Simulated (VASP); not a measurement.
# InAs in VASP: notebook

InAs is run at these levels: PBE, HSE06; tasks: single point.

All numbers are computed with VASP 6.6.1; they aren't measurements. Logs are shortened: lines on timing, memory, paths and dates and some standing lists are left out, and cuts for length are marked.

### 1 The cell of the first run

The structure is trigonal, space group R3m (No. 160). Conventional cell: a = 4.428 Å, b = 4.428 Å, c = 10.427 Å, α = 90.00°, β = 90.00°, γ = 120.00°. In (site symmetry 3m) has 4 As at 2.65 to 2.69 Å within 3.5 Å. As (site symmetry 3m) has 4 In at 2.65 to 2.69 Å within 3.5 Å.

### 2 Single point, PBE (epitaxial 111 strain +2.5%)

Contents of INCAR:

```
PREC = Accurate ; ENCUT = 510
EDIFF = 1E-6 ; ISMEAR = -1
SIGMA = 0.02 ; LREAL = F
LASPH = T ; NELM = 120
ALGO = Normal ; ISIF = 2
LWAVE = F ; LCHARG = F
GGA = PE ; NBANDS = 21
GGA_COMPAT = F
```

Contents of KPOINTS:

```
regular mesh
0
Gamma
  8 8 8
```

Contents of POSCAR:

```
InAs
1.0
   -0.0805579514      3.0503972791      3.0503972791
    3.0503972791     -0.0805579514      3.0503972791
    3.0503972791      3.0503972791     -0.0805579514
In As
1 1
Direct
   -0.0021474167     -0.0021474167     -0.0021474167
    0.2521474167      0.2521474167      0.2521474167
```

Potentials or basis: VASP PAW PBE potentials, release 64 (In_d, As_d).

Started as:

```sh
> cat potpaw_PBE.64/In_d/POTCAR potpaw_PBE.64/As_d/POTCAR > POTCAR
> mpirun -np 1 vasp_std > vasp.out
```

OUTCAR:

```text
PREC = Accurate
   ENCUT = 510
   EDIFF = 1E-6
   ISMEAR = -1
   LREAL = F
   LASPH = T
   NELM = 120
   ISIF = 2
   GGA = PE

 ion  position               nearest neighbor table
   1  0.998  0.998  0.998-   2 2.65   2 2.69   2 2.69   2 2.69
   2  0.252  0.252  0.252-   1 2.65   1 2.69   1 2.69   1 2.69

  LATTYP: Found a trigonal (rhomboedric) cell.
 ALAT       =     4.3146653062
 COS(alpha) =     0.4734259048

  Lattice vectors:

 A1 = (  -0.0805579514,   3.0503972791,   3.0503972791)
 A2 = (   3.0503972791,  -0.0805579514,   3.0503972791)
 A3 = (   3.0503972791,   3.0503972791,  -0.0805579514)

Analysis of symmetry for initial positions (statically):
=====================================================================
 Subroutine PRICEL returns:
 Original cell was already a primitive cell.

 Routine SETGRP: Setting up the symmetry group for a
 trigonal (rhombohedral) supercell.

 Subroutine GETGRP returns: Found  6 space group operations
 (whereof  6 operations were pure point group operations)
 out of a pool of 12 trial point group operations.

The static configuration has the point symmetry C_3v.

Analysis of symmetry for dynamics (positions and initial velocities):
=====================================================================
 Subroutine PRICEL returns:
 Original cell was already a primitive cell.

 Routine SETGRP: Setting up the symmetry group for a
 trigonal (rhombohedral) supercell.

 Subroutine GETGRP returns: Found  6 space group operations
 (whereof  6 operations were pure point group operations)
 out of a pool of 12 trial point group operations.

The dynamic configuration has the point symmetry C_3v.

 Subroutine INISYM returns: Found  6 space group operations
 (whereof  6 operations are pure point group operations),
 and found     1 'primitive' translations

----------------------------------------------------------------------------------------

                                     Primitive cell

  volume of cell :      59.0157

  direct lattice vectors                    reciprocal lattice vectors
    -0.080557951  3.050397279  3.050397279    -0.157558753  0.161832591  0.161832591
     3.050397279 -0.080557951  3.050397279     0.161832591 -0.157558753  0.161832591
     3.050397279  3.050397279 -0.080557951     0.161832591  0.161832591 -0.157558753

  length of vectors
[... 72 lines left out ...]
 SYSTEM =  unknown system
   PREC   = accura    normal or accurate (medium, high low for compatibility)
   ISTART =      0    job   : 0-new  1-cont  2-samecut
   ICHARG =      2    charge: 1-file 2-atom 10-const
   ISPIN  =      1    spin polarized calculation?
   LNONCOLLINEAR =      F non collinear calculations
   LSORBIT =      F    spin-orbit coupling
   LASPH  =      T    aspherical Exc in radial PAW
   ENCUT  =  510.0 eV  37.48 Ry    6.12 a.u.   7.94  7.94  7.94*2*pi/ulx,y,z
   NELM   =    120;   NELMIN=  2; NELMDL= -5     # of ELM steps
   EDIFF  = 0.1E-05   stopping-criterion for ELM
   LREAL  =      F    real-space projection
   EDIFFG = 0.1E-04   stopping-criterion for IOM
   NSW    =      0    number of steps for IOM
   IBRION =     -1    ionic relax: 0-MD 1-quasi-New 2-CG
   NFREE  =      0    steps in history (QN), initial steepest desc. (CG)
   ISIF   =      2    stress and relaxation
   ISYM   =      2    0-nonsym 1-usesym 2-fastsym
   POTIM  = 0.5000    time-step for ionic-motion
   TEBEG  =    0.0;   TEEND  =   0.0 temperature during run
   PSTRESS=    0.0 pullay stress
   NELECT =      28.0000    total number of electrons
   NUPDOWN=      -1.0000    fix difference up-down
   EMIN   =  10.00;   EMAX   =-10.00  energy-range for DOS
   EFERMI =   0.00;   METHOD = LEGACY
   ISMEAR =    -1;   SIGMA  =   0.02  broadening in eV -4-tet -1-fermi 0-gaus
   EFERMI_NEDOS =   21; number of points for ismear=-14 and -15
   IALGO  =     38    algorithm
   IMIX   =      4    mixing-type and parameters
     AMIX     =   0.40;   BMIX     =  1.00
     AMIX_MAG =   1.60;   BMIX_MAG =  1.00
  volume/ion in A,a.u.               =      29.51       199.13
  Fermi-wavevector in a.u.,A,eV,Ry     =   1.276846  2.412888 22.182053  1.630335
  Thomas-Fermi vector in A             =   2.409479
   LORBIT       =      0    0 simple, 1 ext, 2 COOP (PROOUT), +10 PAW based schemes
   GGA     = PE    functional components
   LHFCALC =     F    Hartree Fock is set to
   AEXX    =    0.0000 exact exchange contribution
   IVDW    =     0    specifies the selected vdW correction
   LEPSILON=     F    determine dielectric tensor
   LRPA    =     F    only Hartree local field effects (RPA)
 non-spin polarized calculation
  energy-cutoff  :      510.00
  volume of cell :       59.02
 maximum number of plane-waves:      1566
   NGX = 15   NGY = 15   NGZ = 15

 number of electron      27.9999995 magnetization

 Free energy of the ion-electron system (eV)
  ---------------------------------------------------
  ext. energy  EPLUGINS =         0.00000000
  ---------------------------------------------------
  free energy    TOTEN  =        -7.71329492 eV

  energy without entropy =       -7.71327981  energy(sigma->0) =       -7.71328736

 E-fermi :   3.3311     XC(G=0):  -9.0616

 val. band max:        3.2099488359   @ k =   0.1250   0.0000  -0.0000
 cond. band min:       3.4139013349   @ k =   0.0000   0.0000   0.0000
 fundamental gap:      0.2039524990
 Fermi energy:         3.3310947951

 k-point     1 :       0.0000    0.0000    0.0000
  band No.  band energies     occupation
      1     -31.6459      2.00000
      2     -31.6459      2.00000
      3     -31.6395      2.00000
      4     -31.6355      2.00000
      5     -31.6355      2.00000
      6     -11.0118      2.00000
[... 565 lines left out ...]
     20      12.3848      0.00000
     21      13.3595      0.00000

 [... further k-points ...]
[... 5 lines left out ...]
  --------------------------------------------------------------------------------------
  -------------------------------------------------------------------------------------
  Total        0.0585703      0.0585703      0.0585703      0.3146776      0.3146776      0.3146776
  in kB        1.5900859      1.5900859      1.5900859      8.5429757      8.5429757      8.5429757
  external PRESSURE =       1.5900859 kB  Pullay stress =       0.0000000 kB

 VOLUME and BASIS-vectors are now :
 -----------------------------------------------------------------------------
  energy-cutoff  :      510.00
  volume of cell :       59.02
      direct lattice vectors                 reciprocal lattice vectors
    -0.080557951  3.050397279  3.050397279    -0.157558753  0.161832591  0.161832591
     3.050397279 -0.080557951  3.050397279     0.161832591 -0.157558753  0.161832591
     3.050397279  3.050397279 -0.080557951     0.161832591  0.161832591 -0.157558753

 POSITION                                       TOTAL-FORCE (eV/Angst)
 -----------------------------------------------------------------------------------
      6.00731      6.00731      6.00731        -0.006089     -0.006089     -0.006089
      1.51799      1.51799      1.51799         0.006089      0.006089      0.006089
 -----------------------------------------------------------------------------------
    total drift:                                0.000431      0.000431      0.000432

  FREE ENERGIE OF THE ION-ELECTRON SYSTEM (eV)
  ---------------------------------------------------
  free  energy   TOTEN  =        -7.7132949224 eV

  energy  without entropy=       -7.7132798057  energy(sigma->0) =       -7.71328736
```

OSZICAR:

```text
N       E                     dE             d eps       ncg     rms          rms(c)
DAV:   1     0.235268329766E+03    0.23527E+03   -0.13030E+04  3260   0.500E+03
DAV:   2     0.275405742085E+02   -0.20773E+03   -0.20078E+03  2770   0.869E+02
DAV:   3    -0.606313261563E+01   -0.33604E+02   -0.33273E+02  3045   0.166E+02
DAV:   4    -0.790468843149E+01   -0.18416E+01   -0.18398E+01  3210   0.440E+01
DAV:   5    -0.797125088309E+01   -0.66562E-01   -0.66557E-01  3724   0.866E+00    0.430E+00
DAV:   6    -0.773212594584E+01    0.23912E+00   -0.50573E-01  3768   0.921E+00    0.235E+00
DAV:   7    -0.771143668433E+01    0.20689E-01   -0.15187E-01  4160   0.280E+00    0.764E-01
DAV:   8    -0.771265444483E+01   -0.12178E-02   -0.17707E-02  4051   0.212E+00    0.150E-01
DAV:   9    -0.771307009396E+01   -0.41565E-03   -0.14561E-03  3930   0.559E-01    0.807E-02
DAV:  10    -0.771325265699E+01   -0.18256E-03   -0.26768E-04  3206   0.167E-01    0.360E-02
DAV:  11    -0.771329450806E+01   -0.41851E-04   -0.80026E-05  3071   0.777E-02    0.975E-03
DAV:  12    -0.771329447364E+01    0.34412E-07   -0.10443E-05  3425   0.353E-02    0.430E-03
DAV:  13    -0.771329492239E+01   -0.44874E-06   -0.14737E-06  2561   0.115E-02
   1 F= -.77132949E+01 E0= -.77132874E+01  d E =-.151167E-04
```

Wall time 39 s (1 thread of Intel Xeon Platinum 8375C at 2.90GHz (Ice Lake), shared host); peak memory 0.22 GiB.

Results:

```
Free energy            : -7.7133 eV
Pressure               : 0.2 GPa
Largest force          : 0.011 eV/Å
Band gap on the k mesh : 0.20 eV (least direct gap 0.23 eV)
```

Forces on the atoms (eV/Å):
```
In  -0.006 -0.006 -0.006
As   0.006  0.006  0.006
```

Stress tensor (GPa, compression positive):
```
0.16 0.85 0.85
0.85 0.16 0.85
0.85 0.85 0.16
```

Caveat: the cell differs from its parent crystal (epitaxial 111 strain +2.5%); semilocal functionals underestimate gaps, and a narrow one can read as zero; spin-orbit coupling is left out, which moves the levels of the heavy elements. A k mesh can miss the band edges.

### 3 Single point, HSE06

This run uses another cell than the first one, of 28.50 Å³/atom.

Contents of POSCAR:

```
InAs
1.0
    0.0000000000      3.0545904709      3.0545904709
    3.0545904709      0.0000000000      3.0545904709
    3.0545904709      3.0545904709      0.0000000000
In As
1 1
Direct
    0.0000000000      0.0000000000      0.0000000000
    0.2500000000      0.2500000000      0.2500000000
```

Contents of INCAR.step1:

```
PREC = Accurate
ENCUT = 520
EDIFF = 1E-5
ISMEAR = -1
SIGMA = 0.02
LREAL = False
LASPH = True
NELM = 100
ALGO = Normal
ISIF = 2
LWAVE = True
GGA = PE
NBANDS = 16
```

Contents of INCAR.step2:

```
PREC = Accurate
ENCUT = 520
EDIFF = 1E-6
ISMEAR = -1
SIGMA = 0.02
LREAL = False
LASPH = True
NELM = 100
ALGO = Normal
ISIF = 2
LWAVE = False
LCHARG = True
GGA = PE
LHFCALC = True
HFSCREEN = 0.2079
PRECFOCK = Normal
LELF = True
LVHAR = True
ISTART = 1
NBANDS = 16
```

Contents of KPOINTS:

```
Automatic mesh
0
Gamma
  6 6 6
```

Potentials or basis: VASP PAW PBE potentials, release 64 (In_d, As).

Started as:

```sh
> cat potpaw_PBE.64/In_d/POTCAR potpaw_PBE.64/As/POTCAR > POTCAR
> cp INCAR.step1 INCAR
> mpirun -np 1 vasp_std > vasp.out
> cp INCAR.step2 INCAR
> mpirun -np 1 vasp_std > vasp.out
```

It took 1.9 h on 1 thread of AMD EPYC 7R43 (Zen 3), shared host; peak memory 0.28 GiB.

Results (log left out):

* Free energy: -9.2164 eV
* Pressure: -0.2 GPa
* Band gap on the k mesh: 0.36 eV

Levels at points of the mesh, in eV from the valence-band top:
| k point | band 7 | band 8 | band 9 | band 10 | band 11 | band 12 |
| --- | --- | --- | --- | --- | --- | --- |
| (0.00, 0.00, 0.00) | 0.00 | 0.00 | 0.00 | 0.36 | 4.65 | 4.65 |
| (0.50, 0.00, 0.00) | -6.09 | -1.02 | -1.02 | 1.57 | 5.43 | 5.43 |
| (0.50, 0.50, 0.00) | -6.18 | -2.42 | -2.42 | 2.17 | 2.71 | 10.08 |

Caveat: the PAW data sets were made with another functional, which shifts forces and pressure a little; spin-orbit coupling is left out, which moves the levels of the heavy elements.
